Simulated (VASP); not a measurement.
# GaCo (Pm-3m) in VASP: settings compared

GaCo is run at these levels: PBE, r2SCAN; tasks: single point.

Program: VASP 6.6.1. These are calculated values, not measurements. Logs are shortened: lines on timing, memory, paths and dates and some standing lists are left out, and cuts for length are marked.

### Step 1. The cell of the first run

The structure is cubic, space group Pm-3m (No. 221). The conventional cell has a = 2.878 Å, b = 2.878 Å, c = 2.878 Å, α = 90.00°, β = 90.00°, γ = 90.00°. Ga (site symmetry m-3m) has 8 Co at 2.49 Å and 6 Ga at 2.88 Å within 3.3 Å. Within 3.3 Å of Co (site symmetry m-3m) lie 8 Ga at 2.49 Å and 6 Co at 2.88 Å.

### Step 2. Single point, PBE, collinear spin, ferromagnetic start

The input, INCAR:

```
SYSTEM = GaCo
PREC = Accurate
ENCUT = 520
EDIFF = 1E-6
ISMEAR = -1
SIGMA = 0.05
LREAL = .FALSE.
LASPH = .TRUE.
NELM = 150
ALGO = Normal
ISIF = 2
LWAVE = .FALSE.
LCHARG = .TRUE.
ISPIN = 2
MAGMOM = 0 4
LORBIT = 11
NUPDOWN = 4.0
LMAXMIX = 4
GGA = PE
LELF = .TRUE.
LVHAR = .TRUE.
NBANDS = 22
```

The input, KPOINTS:

```
regular mesh
0
G
  8 8 8
  0 0 0
```

The input, POSCAR:

```
GaCo
1.0
    2.8780000000      0.0000000000      0.0000000000
    0.0000000000      2.8780000000      0.0000000000
    0.0000000000      0.0000000000      2.8780000000
Ga Co
1 1
Direct
    0.5000000000      0.5000000000      0.5000000000
    0.0000000000      0.0000000000      0.0000000000
```

Potentials or basis: VASP PAW PBE potentials, release 64 (Ga_d, Co).

Launch:

```sh
> cat potpaw_PBE.64/Ga_d/POTCAR potpaw_PBE.64/Co/POTCAR > POTCAR
> mpirun -np 1 vasp_std > vasp.out
```

OUTCAR:

```text
SYSTEM = GaCo
   PREC = Accurate
   ENCUT = 520
   EDIFF = 1E-6
   ISMEAR = -1
   LREAL = .FALSE.
   LASPH = .TRUE.
   NELM = 150
   ISIF = 2
   ISPIN = 2
   LORBIT = 11
   NUPDOWN = 4.0
   GGA = PE

 ion  position               nearest neighbor table
   1  0.500  0.500  0.500-   2 2.49   2 2.49   2 2.49   2 2.49   2 2.49   2 2.49   2 2.49   2 2.49

   2  0.000  0.000  0.000-   1 2.49   1 2.49   1 2.49   1 2.49   1 2.49   1 2.49   1 2.49   1 2.49

  LATTYP: Found a simple cubic cell.
 ALAT       =     2.8780000000

  Lattice vectors:

 A1 = (   2.8780000000,   0.0000000000,   0.0000000000)
 A2 = (   0.0000000000,   2.8780000000,   0.0000000000)
 A3 = (   0.0000000000,   0.0000000000,   2.8780000000)

Analysis of symmetry for initial positions (statically):
=====================================================================
 Subroutine PRICEL returns:
 Original cell was already a primitive cell.

 Routine SETGRP: Setting up the symmetry group for a
 simple cubic supercell.

 Subroutine GETGRP returns: Found 48 space group operations
 (whereof 48 operations were pure point group operations)
 out of a pool of 48 trial point group operations.

The static configuration has the point symmetry O_h .

Analysis of symmetry for dynamics (positions and initial velocities):
=====================================================================
 Subroutine PRICEL returns:
 Original cell was already a primitive cell.

 Routine SETGRP: Setting up the symmetry group for a
 simple cubic supercell.

 Subroutine GETGRP returns: Found 48 space group operations
 (whereof 48 operations were pure point group operations)
 out of a pool of 48 trial point group operations.

The dynamic configuration has the point symmetry O_h .

Analysis of structural, dynamic, and magnetic symmetry:
=====================================================================
 Subroutine PRICEL returns:
 Original cell was already a primitive cell.

 Routine SETGRP: Setting up the symmetry group for a
 simple cubic supercell.

 Subroutine GETGRP returns: Found 48 space group operations
 (whereof 48 operations were pure point group operations)
 out of a pool of 48 trial point group operations.

The overall configuration has the point symmetry O_h .

 Subroutine INISYM returns: Found 48 space group operations
 (whereof 48 operations are pure point group operations),
 and found     1 'primitive' translations

----------------------------------------------------------------------------------------

                                     Primitive cell

  volume of cell :      23.8381

  direct lattice vectors                    reciprocal lattice vectors
     2.878000000  0.000000000  0.000000000     0.347463516  0.000000000  0.000000000
     0.000000000  2.878000000  0.000000000     0.000000000  0.347463516  0.000000000
     0.000000000  0.000000000  2.878000000     0.000000000  0.000000000  0.347463516

  length of vectors
     2.878000000  2.878000000  2.878000000     0.347463516  0.347463516  0.347463516

  position of ions in fractional coordinates (direct lattice)
     0.500000000  0.500000000  0.500000000
     0.000000000  0.000000000  0.000000000

  ion indices of the primitive-cell ions
   primitive index   ion index
                 1           1
                 2           2

----------------------------------------------------------------------------------------

 KPOINTS: regular mesh

Automatic generation of k-mesh.
 Grid dimensions read from file:
 generate k-points for:    8    8    8

 Generating k-lattice:

  Cartesian coordinates                     Fractional coordinates (reciprocal lattice)
     0.043432940  0.000000000  0.000000000     0.125000000  0.000000000  0.000000000
     0.000000000  0.043432940  0.000000000     0.000000000  0.125000000  0.000000000
     0.000000000  0.000000000  0.043432940     0.000000000  0.000000000  0.125000000

  Length of vectors
     0.043432940  0.043432940  0.043432940

  Shift w.r.t. Gamma in fractional coordinates (k-lattice)
     0.000000000  0.000000000  0.000000000

 Subroutine IBZKPT returns following result:
 ===========================================

 Found     35 irreducible k-points:

 Following reciprocal coordinates:
            Coordinates               Weight
  0.000000  0.000000  0.000000      1.000000
  0.125000  0.000000  0.000000      6.000000
  0.250000  0.000000  0.000000      6.000000
  0.375000  0.000000  0.000000      6.000000
  0.500000  0.000000  0.000000      3.000000
  0.125000  0.125000  0.000000     12.000000
[... 16 lines left out ...]
  0.375000  0.375000  0.125000     24.000000
  0.500000  0.375000  0.125000     24.000000
 [... further k-points ...]
   k-points           NKPTS =     35   k-points in BZ     NKDIM =     35   number of bands    NBANDS=     22
   number of dos      NEDOS =    301   number of ions     NIONS =      2
   total plane-waves  NPLWV =  13824
   dimension x,y,z NGX =    24 NGY =   24 NGZ =   24
   dimension x,y,z NGXF=    48 NGYF=   48 NGZF=   48
   ions per type =               1   1
   NGX,Y,Z   is equivalent  to a cutoff of  13.86, 13.86, 13.86 a.u.
   NGXF,Y,Z  is equivalent  to a cutoff of  27.73, 27.73, 27.73 a.u.
 SYSTEM =  GaCo
   PREC   = accura    normal or accurate (medium, high low for compatibility)
   ISTART =      0    job   : 0-new  1-cont  2-samecut
   ICHARG =      2    charge: 1-file 2-atom 10-const
   ISPIN  =      2    spin polarized calculation?
   LNONCOLLINEAR =      F non collinear calculations
   LSORBIT =      F    spin-orbit coupling
   LASPH  =      T    aspherical Exc in radial PAW
   ENCUT  =  520.0 eV  38.22 Ry    6.18 a.u.   5.35  5.35  5.35*2*pi/ulx,y,z
   NELM   =    150;   NELMIN=  2; NELMDL= -5     # of ELM steps
   EDIFF  = 0.1E-05   stopping-criterion for ELM
   LREAL  =      F    real-space projection
   EDIFFG = 0.1E-04   stopping-criterion for IOM
   NSW    =      0    number of steps for IOM
   IBRION =     -1    ionic relax: 0-MD 1-quasi-New 2-CG
   NFREE  =      0    steps in history (QN), initial steepest desc. (CG)
   ISIF   =      2    stress and relaxation
   ISYM   =      2    0-nonsym 1-usesym 2-fastsym
   POTIM  = 0.5000    time-step for ionic-motion
   TEBEG  =    0.0;   TEEND  =   0.0 temperature during run
   PSTRESS=    0.0 pullay stress
   NELECT =      22.0000    total number of electrons
   NUPDOWN=       4.0000    fix difference up-down
   EMIN   =  10.00;   EMAX   =-10.00  energy-range for DOS
   EFERMI =   0.00;   METHOD = LEGACY
   ISMEAR =    -1;   SIGMA  =   0.05  broadening in eV -4-tet -1-fermi 0-gaus
   EFERMI_NEDOS =   21; number of points for ismear=-14 and -15
   IALGO  =     38    algorithm
   IMIX   =      4    mixing-type and parameters
     AMIX     =   0.40;   BMIX     =  1.00
     AMIX_MAG =   1.60;   BMIX_MAG =  1.00
  volume/ion in A,a.u.               =      11.92        80.43
  Fermi-wavevector in a.u.,A,eV,Ry     =   1.593890  3.012015 34.565389  2.540484
  Thomas-Fermi vector in A             =   2.692049
   LORBIT       =     11    0 simple, 1 ext, 2 COOP (PROOUT), +10 PAW based schemes
   GGA     = PE    functional components
   LHFCALC =     F    Hartree Fock is set to
   AEXX    =    0.0000 exact exchange contribution
   IVDW    =     0    specifies the selected vdW correction
   LEPSILON=     F    determine dielectric tensor
   LRPA    =     F    only Hartree local field effects (RPA)
 spin polarized calculation
  energy-cutoff  :      520.00
  volume of cell :       23.84
 maximum number of plane-waves:       660
 NGX is ok and might be reduce to    24
   NGX = 11   NGY = 11   NGZ = 11

 number of electron      22.0000019 magnetization       4.0000000

 Free energy of the ion-electron system (eV)
  ---------------------------------------------------
  ext. energy  EPLUGINS =         0.00000000
  ---------------------------------------------------
  free energy    TOTEN  =        -5.46715642 eV

  energy without entropy =       -5.44748369  energy(sigma->0) =       -5.45732006

 E-fermi :   8.0463     XC(G=0): -13.2012

 val. band max:       13.7899251121   @ k =   0.5000   0.2500   0.1250
 cond. band min:       8.0595462311   @ k =   0.2500   0.1250   0.1250
 fundamental gap:     -5.7303788810
 Fermi energy:        13.8714577845

 spin component 1

 k-point     1 :       0.0000    0.0000    0.0000
  band No.  band energies     occupation
      1      -4.4489      1.00000
      2      -4.4489      1.00000
      3      -4.0871      1.00000
      4      -4.0871      1.00000
      5      -4.0871      1.00000
      6      -2.6435      1.00000
[... 14 lines left out ...]
     21      34.4800      0.00000
     22      34.4800      0.00000
[... 552 lines left out ...]
  band No.  band energies     occupation
      1      -4.4360      1.00000
      2      -4.2452      1.00000
      3      -4.2400      1.00000
      4      -4.2234      1.00000
      5      -3.9314      1.00000
      6       2.4911      1.00000
[... 14 lines left out ...]
     21      32.9295      0.00000
     22      36.3654      0.00000

 [... further k-points ...]

 spin component 2

 k-point     1 :       0.0000    0.0000    0.0000
  band No.  band energies     occupation
      1      -4.2556      1.00000
      2      -4.2556      1.00000
      3      -3.8966      1.00000
      4      -3.8966      1.00000
      5      -3.8966      1.00000
      6      -1.5711      1.00000
[... 14 lines left out ...]
     21      35.6845      0.00000
     22      35.6845      0.00000
[... 552 lines left out ...]
  band No.  band energies     occupation
      1      -4.2056      1.00000
      2      -4.0582      1.00000
      3      -4.0372      1.00000
      4      -4.0175      1.00000
      5      -3.7801      1.00000
      6       4.0895      1.00000
[... 14 lines left out ...]
     21      33.9890      0.00000
     22      37.8371      0.00000

 [... further k-points ...]

------------------------ aborting loop because EDIFF is reached ----------------------------------------

  FORCE on cell =-STRESS in cart. coord.  units (eV):
  Direction    XX          YY          ZZ          XY          YZ          ZX
  --------------------------------------------------------------------------------------
  -------------------------------------------------------------------------------------
  Total        8.4660911      8.4660911      8.4660911     -0.0000000      0.0000000     -0.0000000
  in kB      569.0116434    569.0116434    569.0116434     -0.0000000      0.0000000     -0.0000000
  external PRESSURE =     569.0116434 kB  Pullay stress =       0.0000000 kB

 VOLUME and BASIS-vectors are now :
 -----------------------------------------------------------------------------
  energy-cutoff  :      520.00
  volume of cell :       23.84
      direct lattice vectors                 reciprocal lattice vectors
     2.878000000  0.000000000  0.000000000     0.347463516  0.000000000  0.000000000
     0.000000000  2.878000000  0.000000000     0.000000000  0.347463516  0.000000000
     0.000000000  0.000000000  2.878000000     0.000000000  0.000000000  0.347463516

 POSITION                                       TOTAL-FORCE (eV/Angst)
 -----------------------------------------------------------------------------------
      1.43900      1.43900      1.43900         0.000000      0.000000      0.000000
      0.00000      0.00000      0.00000         0.000000      0.000000      0.000000
 -----------------------------------------------------------------------------------
    total drift:                                0.000000      0.000000     -0.000000

  FREE ENERGIE OF THE ION-ELECTRON SYSTEM (eV)
  ---------------------------------------------------
  free  energy   TOTEN  =        -5.4671564176 eV

  energy  without entropy=       -5.4474836930  energy(sigma->0) =       -5.45732006

 total charge

# of ion       s       p       d       tot
------------------------------------------
    1        0.988   0.958  10.057  12.004
    2        0.505   0.573   7.000   8.078
--------------------------------------------------
tot          1.494   1.531  17.057  20.082

 magnetization (x)

# of ion       s       p       d       tot
------------------------------------------
    1        0.211   0.303   0.104   0.619
    2        0.159   0.219   2.632   3.010
--------------------------------------------------
tot          0.371   0.522   2.736   3.629
```

Run time: 33 s. Hardware: 1 thread of Intel Xeon Platinum 8259CL at 2.50GHz (Skylake/Cascade Lake), shared host; peak memory 0.17 GiB.

Results:

```
Free energy                                           : -5.4672 eV
Pressure                                              : 56.9 GPa
Net moment                                            : 4.00 μB per cell
Site moments                                          : Ga +0.62; Co +3.01 μB
Valence electrons inside the program's atomic spheres : Ga 12.00; Co 8.08
```

Caveat: the cell stands under pressure; the total moment is fixed, so each spin has its own Fermi level.

### Step 3. Single point, PBE

The input, INCAR:

```
PREC = Accurate ; ENCUT = 520
EDIFF = 1E-6 ; ISMEAR = -1
SIGMA = 0.05 ; LREAL = F
LASPH = T ; NELM = 80
ALGO = Normal ; ISIF = 2
LWAVE = F ; LCHARG = T
GGA = PE ; LELF = T
LVHAR = T ; NBANDS = 18
```

The input, KPOINTS:

```
regular mesh
0
Gamma
  9 9 9
```

POSCAR is that of step 2.

Potentials or basis: VASP PAW PBE potentials, release 64 (Ga_d, Co).

Launch:

```sh
> cat potpaw_PBE.64/Ga_d/POTCAR potpaw_PBE.64/Co/POTCAR > POTCAR
> mpirun -np 1 vasp_std > vasp.out
```

It took 23 s on 1 thread of Intel Xeon Platinum 8175M at 2.50GHz (Skylake/Cascade Lake), shared host; peak memory 0.15 GiB.

Results (log left out):

* Free energy: -10.4816 eV
* Pressure: 0.9 GPa
* Band gap on the k mesh: zero (bands 11 and 12 overlap by 1.12 eV)

Levels at points of the mesh, in eV from the Fermi level:
| k point | band 8 | band 9 | band 10 | band 11 | band 12 | band 13 | band 14 | band 15 |
| --- | --- | --- | --- | --- | --- | --- | --- | --- |
| (0.00, 0.00, 0.00) | -2.54 | -0.73 | -0.73 | -0.73 | 5.22 | 5.22 | 5.22 | 11.06 |

Caveat: the run has no spin polarisation.

### Step 4. Single point, r2SCAN, collinear spin, ferromagnetic start

POSCAR is that of step 3.

The input, INCAR.step1:

```
ALGO = Normal ; EDIFF = 1E-4
ENCUT = 520 ; GGA = PE
ISMEAR = -1 ; ISPIN = 2
LASPH = T ; LCHARG = F
LMAXMIX = 4 ; LREAL = F
LWAVE = T ; MAGMOM = 0 2
NBANDS = 22 ; NELM = 150
PREC = Accurate ; SIGMA = 0.05
```

The input, INCAR.step2:

```
ALGO = Normal ; EDIFF = 1E-6
ENCUT = 520 ; ISIF = 2
ISMEAR = -1 ; ISPIN = 2
ISTART = 1 ; LASPH = T
LCHARG = F ; LMAXMIX = 4
LMIXTAU = T ; LORBIT = 11
LREAL = F ; LWAVE = F
MAGMOM = 0 2 ; METAGGA = R2SCAN
NBANDS = 22 ; NELM = 150
PREC = Accurate ; SIGMA = 0.05
```

The input, KPOINTS:

```
k-points
0
Gamma
  9 9 9
```

Launch:

```sh
> cat potpaw_PBE.64/Ga_d/POTCAR potpaw_PBE.64/Co/POTCAR > POTCAR
> cp INCAR.step1 INCAR
> mpirun -np 1 vasp_std > vasp.out
> cp INCAR.step2 INCAR
> mpirun -np 1 vasp_std > vasp.out
```

Wall time 3.7 min (1 thread of Intel Xeon Platinum 8175M at 2.50GHz (Skylake/Cascade Lake), shared host); peak memory 0.18 GiB.

The run converged. Its results:

* Free energy: -25.0349 eV
* Pressure: -6.4 GPa
* Band gap on the k mesh: zero (filled and empty bands overlap)
* Net moment: 0.00 μB per cell
* Valence electrons inside the program's atomic spheres: Ga 11.76; Co 8.39

Levels at points of the mesh, in eV from the Fermi level:
Spin up:
```csv
k point,band 8,band 9,band 10,band 11,band 12,band 13,band 14,band 15
"(0.00, 0.00, 0.00)",-2.61,-0.90,-0.90,-0.90,5.49,5.49,5.49,11.29
```
Spin down:
```
           k point  band 8  band 9  band 10  band 11  band 12  band 13  band 14  band 15
(0.00, 0.00, 0.00)   -2.61   -0.90    -0.90    -0.90     5.49     5.49     5.49    11.29
```

Caveat: the cell stands under tension; the PAW data sets were made with another functional, which shifts forces and pressure a little.
